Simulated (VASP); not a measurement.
# C (Fd-3m) in VASP: relaxation of cell and atoms with LDA

Aim: the relaxation of cell and atoms of C with LDA.

All numbers are computed with VASP 6.6.1; they aren't measurements. Logs are shortened: lines on timing, memory, paths and dates and some standing lists are left out, and cuts for length are marked.

## 1. The cell of the first run

It takes space group Fd-3m (No. 227, cubic). Conventional cell: a = 3.567 Å, b = 3.567 Å, c = 3.567 Å, α = 90.00°, β = 90.00°, γ = 90.00°. Within 2.1 Å of C (site symmetry -43m) lie 4 C at 1.54 Å.

## 2. Relaxation of cell and atoms, LDA

Input file INCAR:

```
SYSTEM = C
ALGO = Normal ; EDIFF = 1E-7
EDIFFG = -0.002 ; ENCUT = 600
GGA_COMPAT = .FALSE. ; IBRION = 2
ISIF = 3 ; ISMEAR = 0
LASPH = .TRUE. ; LCHARG = .FALSE.
LREAL = .FALSE. ; LWAVE = .FALSE.
NELM = 120 ; NELMIN = 4
NSW = 80 ; PREC = Accurate
SIGMA = 0.01
```

Input file KPOINTS:

```
k-points
0
G
  10 10 10
  0 0 0
```

Input file POSCAR:

```
C
1.0
    0.0000000000      1.7835000000      1.7835000000
    1.7835000000      0.0000000000      1.7835000000
    1.7835000000      1.7835000000      0.0000000000
C
2
Direct
    0.0000000000      0.0000000000      0.0000000000
    0.2500000000      0.2500000000      0.2500000000
```

Potentials or basis: VASP PAW LDA potentials, release 64 (C).

Started as:

```sh
cat potpaw_LDA.64/C/POTCAR > POTCAR
mpirun -np 1 vasp_std > vasp.out
```

OUTCAR:

```text
SYSTEM = C
   EDIFF = 1E-7
   EDIFFG = -0.002
   ENCUT = 600
   IBRION = 2
   ISIF = 3
   ISMEAR = 0
   LASPH = .TRUE.
   LREAL = .FALSE.
   NELM = 120
   NELMIN = 4
   NSW = 80
   PREC = Accurate

 ion  position               nearest neighbor table
   1  0.000  0.000  0.000-   2 1.54   2 1.54   2 1.54   2 1.54
   2  0.250  0.250  0.250-   1 1.54   1 1.54   1 1.54   1 1.54

  LATTYP: Found a face centered cubic cell.
 ALAT       =     3.5670000000

  Lattice vectors:

 A1 = (   0.0000000000,   1.7835000000,   1.7835000000)
 A2 = (   1.7835000000,   0.0000000000,   1.7835000000)
 A3 = (   1.7835000000,   1.7835000000,   0.0000000000)

Analysis of symmetry for initial positions (statically):
=====================================================================
 Subroutine PRICEL returns:
 Original cell was already a primitive cell.

 Routine SETGRP: Setting up the symmetry group for a
 face centered cubic supercell.

 Subroutine GETGRP returns: Found 48 space group operations
 (whereof 24 operations were pure point group operations)
 out of a pool of 48 trial point group operations.

The static configuration has the point symmetry T_d .
 The point group associated with its full space group is O_h .

Analysis of symmetry for dynamics (positions and initial velocities):
=====================================================================
 Subroutine PRICEL returns:
 Original cell was already a primitive cell.

 Routine SETGRP: Setting up the symmetry group for a
 face centered cubic supercell.

 Subroutine GETGRP returns: Found 48 space group operations
 (whereof 24 operations were pure point group operations)
 out of a pool of 48 trial point group operations.

The dynamic configuration has the point symmetry T_d .
 The point group associated with its full space group is O_h .

 Subroutine INISYM returns: Found 48 space group operations
 (whereof 24 operations are pure point group operations),
 and found     1 'primitive' translations

----------------------------------------------------------------------------------------

                                     Primitive cell

  volume of cell :      11.3462

  direct lattice vectors                    reciprocal lattice vectors
     0.000000000  1.783500000  1.783500000    -0.280347631  0.280347631  0.280347631
     1.783500000  0.000000000  1.783500000     0.280347631 -0.280347631  0.280347631
     1.783500000  1.783500000  0.000000000     0.280347631  0.280347631 -0.280347631

  length of vectors
     2.522249888  2.522249888  2.522249888     0.485576341  0.485576341  0.485576341

[... 67 lines left out ...]
   ions per type =               2
   NGX,Y,Z   is equivalent  to a cutoff of  13.18, 13.18, 13.18 a.u.
   NGXF,Y,Z  is equivalent  to a cutoff of  26.36, 26.36, 26.36 a.u.
 SYSTEM =  C
   PREC   = accura    normal or accurate (medium, high low for compatibility)
   ISTART =      0    job   : 0-new  1-cont  2-samecut
   ICHARG =      2    charge: 1-file 2-atom 10-const
   ISPIN  =      1    spin polarized calculation?
   LNONCOLLINEAR =      F non collinear calculations
   LSORBIT =      F    spin-orbit coupling
   LASPH  =      T    aspherical Exc in radial PAW
   ENCUT  =  600.0 eV  44.10 Ry    6.64 a.u.   5.04  5.04  5.04*2*pi/ulx,y,z
   NELM   =    120;   NELMIN=  4; NELMDL= -5     # of ELM steps
   EDIFF  = 0.1E-06   stopping-criterion for ELM
   LREAL  =      F    real-space projection
   EDIFFG = -.2E-02   stopping-criterion for IOM
   NSW    =     80    number of steps for IOM
   IBRION =      2    ionic relax: 0-MD 1-quasi-New 2-CG
   NFREE  =      1    steps in history (QN), initial steepest desc. (CG)
   ISIF   =      3    stress and relaxation
   ISYM   =      2    0-nonsym 1-usesym 2-fastsym
   POTIM  = 0.5000    time-step for ionic-motion
   TEBEG  =    0.0;   TEEND  =   0.0 temperature during run
   PSTRESS=    0.0 pullay stress
   NELECT =       8.0000    total number of electrons
   NUPDOWN=      -1.0000    fix difference up-down
   EMIN   =  10.00;   EMAX   =-10.00  energy-range for DOS
   EFERMI =   0.00;   METHOD = LEGACY
   ISMEAR =     0;   SIGMA  =   0.01  broadening in eV -4-tet -1-fermi 0-gaus
   EFERMI_NEDOS =   21; number of points for ismear=-14 and -15
   IALGO  =     38    algorithm
   IMIX   =      4    mixing-type and parameters
     AMIX     =   0.40;   BMIX     =  1.00
     AMIX_MAG =   1.60;   BMIX_MAG =  1.00
  volume/ion in A,a.u.               =       5.67        38.28
  Fermi-wavevector in a.u.,A,eV,Ry     =   1.457097  2.753514 28.886949  2.123131
  Thomas-Fermi vector in A             =   2.573938
   LORBIT       =      0    0 simple, 1 ext, 2 COOP (PROOUT), +10 PAW based schemes
   GGA     = CA    functional components
   LHFCALC =     F    Hartree Fock is set to
   AEXX    =    0.0000 exact exchange contribution
   IVDW    =     0    specifies the selected vdW correction
   LEPSILON=     F    determine dielectric tensor
   LRPA    =     F    only Hartree local field effects (RPA)
 conjugate gradient relaxation of ions
 non-spin polarized calculation
 Gauss-broadening in eV      SIGMA  =   0.01
  energy-cutoff  :      600.00
  volume of cell :       11.35
 maximum number of plane-waves:       392
   NGX =  9   NGY =  9   NGZ =  9

--------------------------------------- Ionic step        1  -------------------------------------------

 number of electron       7.9999999 magnetization

 Free energy of the ion-electron system (eV)
  ---------------------------------------------------
  ext. energy  EPLUGINS =         0.00000000
  ---------------------------------------------------
  free energy    TOTEN  =       -20.24134397 eV

  energy without entropy =      -20.24134397  energy(sigma->0) =      -20.24134397

 E-fermi :   9.8764     XC(G=0): -13.4985

 val. band max:        9.7187875845   @ k =   0.0000   0.0000   0.0000
 cond. band min:      13.8522927152   @ k =   0.4000   0.4000   0.0000
 fundamental gap:      4.1335051307
 Fermi energy:         9.8764225699

 k-point     1 :       0.0000    0.0000    0.0000
  band No.  band energies     occupation
      1     -11.5961      2.00000
      2       9.7188      2.00000
      3       9.7188      2.00000
      4       9.7188      2.00000
      5      15.2610      0.00000
      6      15.2610      0.00000
      7      15.2610      0.00000
      8      23.2696      0.00000
[... 432 lines left out ...]
--------------------------------------- Ionic step        6  -------------------------------------------

 number of electron       7.9999998 magnetization

 Free energy of the ion-electron system (eV)
  ---------------------------------------------------
  ext. energy  EPLUGINS =         0.00000000
  ---------------------------------------------------
  free energy    TOTEN  =       -20.25388283 eV

  energy without entropy =      -20.25388283  energy(sigma->0) =      -20.25388283

 E-fermi :  10.2324     XC(G=0): -13.6354

 val. band max:       10.1352926155   @ k =   0.0000   0.0000   0.0000
 cond. band min:      14.3352871428   @ k =   0.4000   0.4000   0.0000
 fundamental gap:      4.1999945274
 Fermi energy:        10.2323620567

 k-point     1 :       0.0000    0.0000    0.0000
  band No.  band energies     occupation
      1     -11.5587      2.00000
      2      10.1353      2.00000
      3      10.1353      2.00000
      4      10.1353      2.00000
      5      15.7570      0.00000
      6      15.7570      0.00000
      7      15.7570      0.00000
      8      24.3354      0.00000
[... 282 lines left out ...]
  FREE ENERGIE OF THE ION-ELECTRON SYSTEM (eV)
  ---------------------------------------------------
  free  energy   TOTEN  =       -20.2538828316 eV

  energy  without entropy=      -20.2538828316  energy(sigma->0) =      -20.25388283

 reached required accuracy - stopping structural energy minimisation
```

OSZICAR:

```text
N       E                     dE             d eps       ncg     rms          rms(c)
DAV:   1     0.228435046245E+00    0.22844E+00   -0.54128E+03   776   0.111E+03
DAV:   2    -0.208853839315E+02   -0.21114E+02   -0.20604E+02  1144   0.119E+02
DAV:   3    -0.210410350527E+02   -0.15565E+00   -0.15565E+00   776   0.135E+01
[... 37 lines left out ...]
       N       E                     dE             d eps       ncg     rms          rms(c)
DAV:   1    -0.202538834245E+02   -0.24299E-05   -0.35924E-05   880   0.617E-02    0.544E-03
DAV:   2    -0.202538829570E+02    0.46744E-06   -0.38558E-07   832   0.594E-03    0.280E-03
DAV:   3    -0.202538828288E+02    0.12826E-06   -0.36117E-07   808   0.470E-03    0.385E-04
DAV:   4    -0.202538828316E+02   -0.28553E-08   -0.86983E-10   376   0.412E-04
   6 F= -.20253883E+02 E0= -.20253883E+02  d E =-.165060E-05
```

Wall time 20 s (1 thread of AMD EPYC (Zen 3), shared host); peak memory 0.08 GiB.

Results:

```yaml
Free_energy: -20.2539 eV
Relaxed_volume: 5.52 Å³/atom
Relaxed_cell: a = 2.499 Å, b = 2.499 Å, c = 2.499 Å, α = 60.00°, β = 60.00°, γ = 60.00°
Space_group_after_relaxing_to_0.1_Å: Fd-3m (No. 227)
Energy_gained_by_relaxing: 6.3 meV/atom
Ionic_steps: 6
Pressure_after_relaxing: 0.0 GPa
Band_gap_on_the_k_mesh: 4.20 eV (least direct gap 5.62 eV)
```

The path:
```csv
step,energy change (eV),largest force (eV/Å),pressure (GPa),volume (Å³)
1,0.0000,0.0000,-12.46,11.35
2,0.0091,0.0000,18.10,10.64
3,-0.0125,0.0000,-0.11,11.03
4,-0.0125,0.0000,0.15,11.03
5,-0.0125,0.0000,-0.16,11.03
6,-0.0125,0.0000,0.00,11.03
```

Final structure:
```xyz
2
Lattice="0.0000 1.7668 1.7668 1.7668 0.0000 1.7668 1.7668 1.7668 0.0000" Properties=species:S:1:pos:R:3 pbc="T T T"
C     0.0000    1.7668    1.7668
C     0.8834    0.8834    0.8834
```

Levels at points of the mesh, in eV from the valence-band top:
```
           k point  band 1  band 2  band 3  band 4  band 5  band 6  band 7  band 8
(0.00, 0.00, 0.00)  -21.69    0.00    0.00    0.00    5.62    5.62    5.62   14.20
(0.50, 0.00, 0.00)  -15.69  -13.67   -2.86   -2.86    8.50    8.50    9.40   15.66
(0.50, 0.50, 0.00)  -12.81  -12.81   -6.46   -6.46    4.77    4.77   17.05   17.05
```

A k mesh can miss the band edges.
